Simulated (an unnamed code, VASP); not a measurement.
**Two plane-wave programs on Cr**

```
Cr
1.0
     0.00000    2.69851    2.69851
     2.69851    0.00000    2.69851
     2.69851    2.69851    0.00000
Cr
2
Direct
  0.12500 0.12500 0.12500
  0.87500 0.87500 0.87500
```

Alike in both runs: task single point; functional PBE; k mesh 17 × 17 × 17; occupations fermi-dirac, width 0.05 eV; collinear spin.

|  | VASP | unnamed code |
| --- | --- | --- |
| version | VASP 6.6.1 | unnamed code |
| potentials or method | VASP PAW PBE potentials, release 64 (Cr_pv) | plane waves (420 eV) with PAW, scalar-relativistic |
| plane-wave cutoff (eV) | 520 | 420 |
| valence electrons in the cell | 24 | 28 |

The unnamed code gave:

- net moment per atom (μB): 0.00
- size of the moment on the site where the two differ most (μB): 2.60

What did VASP give for the same quantities?

net moment per atom (μB): 0.00; size of the moment on the site where the two differ most (μB): 2.85.

Site moments also hang on the region over which each program counts them. VASP's potentials hold 24 valence electrons a cell and the unnamed code's 28, so a difference there can come from the potentials and not from the codes.
